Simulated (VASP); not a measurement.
# ZrSi15C15 (a cell with a defect) in VASP: a series of runs

The runs below take ZrSi15C15 (a cell with a defect) through single point, with PBE.

Everything below comes from runs of VASP 6.6.1. Logs are shortened: lines on timing, memory, paths and dates and some standing lists are left out, and cuts for length are marked.

### Step 1. The cell of the first run

The cell holds a defect, 31 atoms: a = 6.188 Å, b = 6.188 Å, c = 10.129 Å, α = 90.00°, β = 90.00°, γ = 120.00°.

### Step 2. Single point, PBE

File INCAR:

```
SYSTEM = ZrSi15C15
  PREC = Accurate
  ENCUT = 520
  EDIFF = 1E-6
  ISMEAR = -1
  SIGMA = 0.01
  LREAL = Auto
  LASPH = .TRUE.
  NELM = 120
  ALGO = Normal
  ISIF = 2
  LWAVE = .FALSE.
  LCHARG = .TRUE.
  GGA = PE
  LELF = .TRUE.
  LVHAR = .TRUE.
  NBANDS = 87
  GGA_COMPAT = .FALSE.
```

File KPOINTS:

```
regular mesh
0
G
  1 1 1
  0 0 0
```

File POSCAR:

```
ZrSi15C15
1.0
    6.1879230300      0.0000000560      0.0000000000
   -3.0939615635      5.3588985120      0.0000000000
    0.0000000000      0.0000000000     10.1287833600
Si Zr C
15 1 15
Direct
    0.3345004819      0.1691253454      0.9394025556
    0.0030055143      0.0053690191      0.6898096098
    0.0001958178     -0.0002192732      0.1872201128
    0.3347816052      0.6689326173      0.9386183766
    0.2034630688      0.7896166095      0.4264016056
   -0.0021585388      0.5062996618      0.6937644489
    0.0010023797      0.4982467341      0.1859343242
    0.8352517451      0.1691277412      0.9394046202
    0.6681951147      0.3357428427      0.4378423840
    0.5042322157      0.0078275959      0.6908480610
    0.5014831609      0.0023549846      0.1869214321
    0.8355630923      0.6704981819      0.9397674767
    0.5867869435      0.7896117494      0.4263936057
    0.5090944573      0.5062999212      0.6937642623
    0.4978657934      0.4982359367      0.1859299820
    0.1573779934      0.3140993291      0.4526848668
    0.3378964897      0.1726109353      0.7512797361
    0.1649202172      0.3292173718      0.2342821166
    0.0004418812      0.0002636801     -0.0006687310
    0.3360013854      0.6713681533      0.7467773896
    0.1678860095      0.8333996723      0.2468770396
   -0.0211284396      0.5088632393      0.5083293282
    0.0016836600      0.5038099445     -0.0021323682
    0.8353516866      0.1726137150      0.7512804842
    0.6682829572      0.3359305743      0.2486087541
    0.5081102454      0.0155799106      0.5029816759
    0.5007428141      0.0008650860     -0.0012657783
    0.8379253144      0.6752160496      0.7534168659
    0.6661136810      0.8333865654      0.2468670739
    0.5306494164      0.5088729844      0.5083289369
    0.5027539440      0.5038058832     -0.0021346605
```

Potentials or basis: VASP PAW PBE potentials, release 64 (Si, Zr_sv, C).

Started as:

```bash
cat potpaw_PBE.64/Si/POTCAR potpaw_PBE.64/Zr_sv/POTCAR potpaw_PBE.64/C/POTCAR > POTCAR
mpirun -np 1 vasp_gam > vasp.out
```

OUTCAR:

```text
SYSTEM = ZrSi15C15
   PREC = Accurate
   ENCUT = 520
   EDIFF = 1E-6
   ISMEAR = -1
   LREAL = Auto
   LASPH = .TRUE.
   NELM = 120
   ISIF = 2
   GGA = PE

 ion  position               nearest neighbor table
   1  0.335  0.169  0.939-  31 1.89  19 1.89  27 1.89  17 1.91  15 3.06  14 3.08  11 3.08  10 3.08
                             3 3.08  12 3.09   8 3.09   2 3.09   4 3.09   4 3.10   8 3.10  12 3.10
   2  0.003  0.005  0.690-  28 1.88  17 1.90  24 1.90  16 2.92   6 3.07  14 3.07   1 3.09   8 3.09
                            10 3.09  10 3.09  12 3.10  14 3.12   6 3.12
   3  0.000  1.000  0.187-  18 1.83  21 1.89  29 1.89  19 1.90  12 3.07  15 3.08   7 3.08   8 3.08
                             1 3.08  11 3.09  11 3.09   7 3.11  15 3.11  16 3.17
   4  0.335  0.669  0.939-  27 1.88  31 1.88  23 1.88  20 1.94   6 3.07  14 3.07  15 3.08   7 3.08
                            11 3.09   1 3.09   8 3.09  12 3.09  12 3.09   8 3.10   1 3.10  10 3.10
   5  0.203  0.790  0.426-  22 1.80  26 1.86  21 1.87  13 2.37  16 2.82   7 2.91  11 2.93   9 3.09
                             6 3.13  16 3.41
   6  0.998  0.506  0.694-  28 1.86  24 1.88  22 1.88  20 1.89  14 3.02  12 3.04   4 3.07  10 3.07
                             2 3.07   8 3.08  16 3.09   2 3.12  10 3.12   5 3.13   9 3.14
   7  0.001  0.498  0.186-  18 1.85  25 1.89  21 1.90  23 1.91   5 2.91   8 3.06  15 3.07   4 3.08
                            11 3.08  12 3.08   3 3.08   3 3.11  11 3.11   9 3.11  15 3.11  16 3.26
   8  0.835  0.169  0.939-  23 1.89  19 1.89  27 1.89  24 1.91   7 3.06   6 3.08  11 3.08  10 3.08
                             3 3.08  12 3.09   1 3.09   2 3.09   4 3.09   4 3.10   1 3.10  12 3.10
   9  0.668  0.336  0.438-  30 1.81  22 1.81  26 1.84  25 1.92   5 3.09  13 3.09  16 3.10  16 3.10
                            11 3.11  10 3.11   7 3.11  15 3.11   6 3.14  14 3.14
  10  0.504  0.008  0.691-  17 1.88  24 1.88  20 1.89  26 1.90   6 3.07  14 3.07   8 3.08   1 3.08
                             2 3.09   2 3.09   4 3.10   9 3.11  14 3.12   6 3.12
  11  0.501  0.002  0.187-  29 1.89  21 1.89  25 1.89  27 1.91   5 2.93  13 2.93   1 3.08   8 3.08
[... 12 lines left out ...]
  18  0.165  0.329  0.234-   3 1.83   7 1.85  15 1.85  16 2.21
  19  0.000  0.000  0.999-  12 1.87   8 1.89   1 1.89   3 1.90
  20  0.336  0.671  0.747-  10 1.89   6 1.89  14 1.89   4 1.94
  21  0.168  0.833  0.247-   5 1.87  11 1.89   3 1.89   7 1.90
  22  0.979  0.509  0.508-   5 1.80   9 1.81   6 1.88  16 2.08
  23  0.002  0.504  0.998-  12 1.88   4 1.88   8 1.89   7 1.91
  24  0.835  0.173  0.751-  10 1.88   6 1.88   2 1.90   8 1.91
  25  0.668  0.336  0.249-   7 1.89  15 1.89  11 1.89   9 1.92
  26  0.508  0.016  0.503-   9 1.84   5 1.86  13 1.86  10 1.90
  27  0.501  0.001  0.999-   4 1.88   1 1.89   8 1.89  11 1.91
  28  0.838  0.675  0.753-  14 1.86   6 1.86   2 1.88  12 1.89
  29  0.666  0.833  0.247-  13 1.87  11 1.89   3 1.89  15 1.90
  30  0.531  0.509  0.508-  13 1.80   9 1.81  14 1.88  16 2.08
  31  0.503  0.504  0.998-  12 1.88   4 1.88   1 1.89  15 1.91

  LATTYP: Found a hexagonal cell.
 ALAT       =     6.1879230300
 C/A-ratio  =     1.6368631786

  Lattice vectors:

 A1 = (   6.1879230300,   0.0000000560,   0.0000000000)
 A2 = (  -3.0939615635,   5.3588985120,   0.0000000000)
 A3 = (   0.0000000000,   0.0000000000,  10.1287833600)

Analysis of symmetry for initial positions (statically):
=====================================================================
 Subroutine PRICEL returns:
 Original cell was already a primitive cell.

 Routine SETGRP: Setting up the symmetry group for a
 hexagonal supercell.

 Subroutine GETGRP returns: Found  1 space group operations
 (whereof  1 operations were pure point group operations)
 out of a pool of 24 trial point group operations.

The static configuration has the point symmetry C_1 .

Analysis of symmetry for dynamics (positions and initial velocities):
=====================================================================
 Subroutine PRICEL returns:
 Original cell was already a primitive cell.

 Routine SETGRP: Setting up the symmetry group for a
 hexagonal supercell.

 Subroutine GETGRP returns: Found  1 space group operations
 (whereof  1 operations were pure point group operations)
 out of a pool of 24 trial point group operations.

The dynamic configuration has the point symmetry C_1 .

 Subroutine INISYM returns: Found  1 space group operations
 (whereof  1 operations are pure point group operations),
 and found     1 'primitive' translations

[... 78 lines left out ...]
                30          30
                31          31

----------------------------------------------------------------------------------------

 KPOINTS: regular mesh

Automatic generation of k-mesh.
 Grid dimensions read from file:
 generate k-points for:    1    1    1

 Generating k-lattice:

  Cartesian coordinates                     Fractional coordinates (reciprocal lattice)
     0.161605112  0.093302757  0.000000000     1.000000000  0.000000000  0.000000000
    -0.000000002  0.186605511  0.000000000     0.000000000  1.000000000  0.000000000
     0.000000000  0.000000000  0.098728541     0.000000000  0.000000000  1.000000000

  Length of vectors
     0.186605511  0.186605511  0.098728541

  Shift w.r.t. Gamma in fractional coordinates (k-lattice)
     0.000000000  0.000000000  0.000000000

 Subroutine IBZKPT returns following result:
 ===========================================

 Found      1 irreducible k-points:

 Following reciprocal coordinates:
            Coordinates               Weight
  0.000000  0.000000  0.000000      1.000000
   k-points           NKPTS =      1   k-points in BZ     NKDIM =      1   number of bands    NBANDS=     87
   number of dos      NEDOS =    301   number of ions     NIONS =     31
   total plane-waves  NPLWV = 184320
   dimension x,y,z NGX =    48 NGY =   48 NGZ =   80
   dimension x,y,z NGXF=    96 NGYF=   96 NGZF=  160
   ions per type =              15   1  15
   NGX,Y,Z   is equivalent  to a cutoff of  12.90, 12.90, 13.13 a.u.
   NGXF,Y,Z  is equivalent  to a cutoff of  25.79, 25.79, 26.26 a.u.
 SYSTEM =  ZrSi15C15
   PREC   = accura    normal or accurate (medium, high low for compatibility)
   ISTART =      0    job   : 0-new  1-cont  2-samecut
   ICHARG =      2    charge: 1-file 2-atom 10-const
   ISPIN  =      1    spin polarized calculation?
   LNONCOLLINEAR =      F non collinear calculations
   LSORBIT =      F    spin-orbit coupling
   LASPH  =      T    aspherical Exc in radial PAW
   ENCUT  =  520.0 eV  38.22 Ry    6.18 a.u.  11.51 11.51 18.83*2*pi/ulx,y,z
   NELM   =    120;   NELMIN=  2; NELMDL= -5     # of ELM steps
   EDIFF  = 0.1E-05   stopping-criterion for ELM
   LREAL  =      T    real-space projection
   EDIFFG = 0.1E-04   stopping-criterion for IOM
   NSW    =      0    number of steps for IOM
   IBRION =     -1    ionic relax: 0-MD 1-quasi-New 2-CG
   NFREE  =      0    steps in history (QN), initial steepest desc. (CG)
   ISIF   =      2    stress and relaxation
   ISYM   =      2    0-nonsym 1-usesym 2-fastsym
   POTIM  = 0.5000    time-step for ionic-motion
   TEBEG  =    0.0;   TEEND  =   0.0 temperature during run
   PSTRESS=    0.0 pullay stress
   NELECT =     132.0000    total number of electrons
   NUPDOWN=      -1.0000    fix difference up-down
   EMIN   =  10.00;   EMAX   =-10.00  energy-range for DOS
   EFERMI =   0.00;   METHOD = LEGACY
   ISMEAR =    -1;   SIGMA  =   0.01  broadening in eV -4-tet -1-fermi 0-gaus
   EFERMI_NEDOS =   21; number of points for ismear=-14 and -15
   IALGO  =     38    algorithm
   IMIX   =      4    mixing-type and parameters
     AMIX     =   0.40;   BMIX     =  1.00
     AMIX_MAG =   1.60;   BMIX_MAG =  1.00
  volume/ion in A,a.u.               =      10.83        73.12
  Fermi-wavevector in a.u.,A,eV,Ry     =   1.199150  2.266065 19.564648  1.437961
  Thomas-Fermi vector in A             =   2.335020
   LORBIT       =      0    0 simple, 1 ext, 2 COOP (PROOUT), +10 PAW based schemes
   GGA     = PE    functional components
   LHFCALC =     F    Hartree Fock is set to
   AEXX    =    0.0000 exact exchange contribution
   IVDW    =     0    specifies the selected vdW correction
   LEPSILON=     F    determine dielectric tensor
   LRPA    =     F    only Hartree local field effects (RPA)
 non-spin polarized calculation
  energy-cutoff  :      520.00
  volume of cell :      335.88
 maximum number of plane-waves:      4519
 NGX is ok and might be reduce to    48
   NGX = 23   NGY = 23   NGZ = 37

 number of electron     132.0000000 magnetization

 Free energy of the ion-electron system (eV)
  ---------------------------------------------------
  ext. energy  EPLUGINS =         0.00000000
  ---------------------------------------------------
  free energy    TOTEN  =      -215.42962672 eV

  energy without entropy =     -215.42962672  energy(sigma->0) =     -215.42962672

 E-fermi :   9.0219     XC(G=0): -11.2304

 val. band max:        8.6461915001   @ k =   0.0000   0.0000   0.0000
 cond. band min:       9.9091670532   @ k =   0.0000   0.0000   0.0000
 fundamental gap:      1.2629755531
 Fermi energy:         9.0218541343

 k-point     1 :       0.0000    0.0000    0.0000
  band No.  band energies     occupation
      1     -39.2137      2.00000
      2     -17.5658      2.00000
      3     -17.4813      2.00000
      4     -17.3577      2.00000
      5      -7.1603      2.00000
      6      -6.0336      2.00000
[... 70 lines left out ...]
     77      12.2775      0.00000
     78      12.4328      0.00000
 [bands above 78 left out]

------------------------ aborting loop because EDIFF is reached ----------------------------------------

  FORCE on cell =-STRESS in cart. coord.  units (eV):
  Direction    XX          YY          ZZ          XY          YZ          ZX
  --------------------------------------------------------------------------------------
  -------------------------------------------------------------------------------------
  Total       27.4628309     28.3173844     -1.4905418     -0.0018911      2.1611303     -0.0009965
  in kB      131.0020720    135.0784284     -7.1101216     -0.0090208     10.3089353     -0.0047535
  external PRESSURE =      86.3234596 kB  Pullay stress =       0.0000000 kB

 VOLUME and BASIS-vectors are now :
 -----------------------------------------------------------------------------
  energy-cutoff  :      520.00
  volume of cell :      335.88
      direct lattice vectors                 reciprocal lattice vectors
     6.187923030  0.000000056  0.000000000     0.161605112  0.093302757  0.000000000
    -3.093961564  5.358898512  0.000000000    -0.000000002  0.186605511  0.000000000
     0.000000000  0.000000000 10.128783360     0.000000000  0.000000000  0.098728541

 POSITION                                       TOTAL-FORCE (eV/Angst)
 -----------------------------------------------------------------------------------
      1.54660      0.90633      9.51500        -0.000667     -0.001650      0.003987
      0.00199      0.02877      6.98693        -0.000459      0.003254      0.002324
     -3.09207      5.35772      1.89631        -0.000051      0.004219      0.002295
      0.00195      3.58474      9.50706        -0.000651     -0.001083      0.008455
     -1.18403      4.23148      4.31893         0.013804     -0.002120      0.004629
      4.60809      2.71321      7.02699         0.003340     -0.003086      0.000241
[... 23 lines left out ...]
      1.70918      2.72700      5.14875         0.013038      0.015875      0.004296
      1.55225      2.69984     10.10716         0.002166     -0.002440     -0.001388
 -----------------------------------------------------------------------------------
    total drift:                               -0.008548     -0.061604      0.007801

  FREE ENERGIE OF THE ION-ELECTRON SYSTEM (eV)
  ---------------------------------------------------
  free  energy   TOTEN  =      -215.4296267156 eV

  energy  without entropy=     -215.4296267156  energy(sigma->0) =     -215.42962672
```

Wall time 2.7 min (1 thread of Intel Xeon 8259CL, shared host); peak memory 0.41 GiB.

What came out:

| Quantity | Value |
| --- | --- |
| Free energy | -215.4296 eV |
| Pressure | 8.6 GPa |
| Largest force | 0.025 eV/Å |
| Band gap on the k mesh | 1.26 eV |

Forces on the atoms (eV/Å):
```
Si  -0.001 -0.002  0.004
Si   0.000  0.003  0.002
Si   0.000  0.004  0.002
Si  -0.001 -0.001  0.008
Si   0.014 -0.002  0.005
Si   0.003 -0.003  0.000
Si   0.004  0.001  0.004
Si   0.000 -0.001  0.004
Si   0.001 -0.004  0.010
Si   0.000  0.003  0.000
Si   0.000  0.002  0.002
Si   0.000  0.000  0.004
Si  -0.014 -0.001  0.005
Si  -0.001 -0.001  0.000
Si  -0.004  0.002  0.005
Zr   0.000 -0.025 -0.001
C    0.001 -0.003 -0.010
C   -0.001  0.009 -0.006
C    0.003  0.004 -0.004
C   -0.003 -0.008  0.000
C   -0.008 -0.001 -0.003
C   -0.013  0.015  0.002
C   -0.002 -0.002 -0.002
C   -0.002 -0.003 -0.012
C    0.000 -0.007  0.005
C    0.001  0.013 -0.012
C   -0.001 -0.001 -0.003
C   -0.002 -0.005 -0.011
C    0.008  0.000 -0.002
C    0.013  0.016  0.004
C    0.002 -0.002 -0.001
```

Caveat: the k points lie up to 1.17 Å⁻¹ apart.

### Step 3. Single point, PBE

File INCAR:

```
SYSTEM = ZrSi15C15
PREC = Accurate ; ENCUT = 520
EDIFF = 1E-6 ; ISMEAR = -1
SIGMA = 0.01 ; LREAL = Auto
LASPH = .TRUE. ; NELM = 120
ALGO = Normal ; ISIF = 2
LWAVE = .FALSE. ; LCHARG = .FALSE.
GGA = PE ; NBANDS = 87
GGA_COMPAT = .FALSE.
```

KPOINTS is that of step 2.

File POSCAR:

```
ZrSi15C15
1.0
    6.1879230300      0.0000000600      0.0000000000
   -3.0939615600      5.3588985100      0.0000000000
    0.0000000000      0.0000000000     10.1287833600
Si Zr C
15 1 15
Direct
    0.3283098579      0.1648669381      0.9393610487
   -0.0088881727     -0.0097639617      0.6937408116
   -0.0007599941      0.0015237948      0.1858895420
    0.3283127251      0.6640791026      0.9393594589
    0.1616956696      0.8311670723      0.4377831367
   -0.0088834426      0.5015113029      0.6937413245
   -0.0007464625      0.4983544701      0.1858879462
    0.8285141791      0.1645749309      0.9385714729
    0.7079696766      0.2958419326      0.4263149807
    0.4895811862     -0.0048868681      0.6907853797
    0.4950925206     -0.0021379207      0.1868663815
    0.8269130740      0.6637713519      0.9397149040
    0.7079473370      0.9127330077      0.4263227596
    0.4920497573      0.4963481614      0.6897304804
    0.4976711859      0.4991478751      0.1871911819
    0.1833891709      0.3420096579      0.4527223743
    0.3248203904      0.1614610967      0.7512324775
    0.1682771882      0.3344513356      0.2342790075
   -0.0063934923     -0.0033909779     -0.0021891461
    0.3248228791      0.6640073098      0.7512307655
    0.1615275504      0.8310817767      0.2485541243
   -0.0113981431      0.5205080808      0.5082922520
   -0.0063910796      0.4976351371     -0.0021891684
    0.8260489870      0.1633406227      0.7467298152
    0.6641109843      0.3314935625      0.2468314725
    0.4818132060     -0.0087629840      0.5029296443
    0.4965730029     -0.0013928437     -0.0013052462
    0.8221645899      0.6613969691      0.7533624514
    0.6640985568      0.8332377917      0.2468342811
   -0.0114050713     -0.0312734616      0.5082917599
    0.4971396623      0.4988884574     -0.0006941385
```

Potentials or basis: VASP PAW PBE potentials, release 64 (Si, Zr_sv, C).

Started as:

```bash
cat potpaw_PBE.64/Si/POTCAR potpaw_PBE.64/Zr_sv/POTCAR potpaw_PBE.64/C/POTCAR > POTCAR
mpirun -np 1 vasp_gam > vasp.out
```

Wall time 2.5 min (1 thread of Intel Xeon 8259CL, shared host); peak memory 0.41 GiB.

It converged, with:

- Free energy: -215.4285 eV
- Pressure: 8.6 GPa
- Largest force: 0.031 eV/Å
- Band gap on the k mesh: 1.27 eV

Forces on the atoms (eV/Å):
```
Si   0.000 -0.003  0.002
Si   0.000  0.002 -0.004
Si  -0.003  0.000  0.002
Si  -0.002  0.002  0.002
Si   0.002  0.001  0.010
Si   0.000 -0.001 -0.004
Si  -0.001 -0.002  0.003
Si  -0.004 -0.002  0.005
Si  -0.005 -0.008  0.007
Si  -0.003 -0.002  0.000
Si   0.002  0.002  0.002
Si  -0.001  0.001  0.006
Si  -0.010  0.000  0.007
Si  -0.002 -0.002  0.004
Si   0.001  0.000  0.005
Zr   0.025  0.015 -0.011
C    0.005 -0.004 -0.006
C   -0.005 -0.005 -0.010
C    0.010 -0.001  0.001
C   -0.003  0.004 -0.006
C    0.005  0.003  0.005
C   -0.023  0.003  0.004
C    0.005  0.008  0.001
C    0.005  0.002 -0.004
C   -0.004  0.005  0.000
C   -0.004 -0.001 -0.017
C    0.004  0.001 -0.003
C    0.008  0.002 -0.005
C    0.002 -0.004  0.002
C   -0.010 -0.021  0.006
C    0.006  0.005 -0.003
```

Stress tensor (GPa, compression positive):
```
13.42  0.18 -0.90
 0.18 13.21 -0.52
-0.90 -0.52 -0.71
```

Levels at points of the mesh, in eV from the valence-band top:
```csv
k point,band 62,band 63,band 64,band 65,band 66,band 67,band 68,band 69,band 70,band 71
"(0.00, 0.00, 0.00)",-1.01,-0.85,-0.68,-0.60,0.00,1.27,1.37,1.57,1.73,2.30
```

Caveat: the k points lie up to 1.17 Å⁻¹ apart.
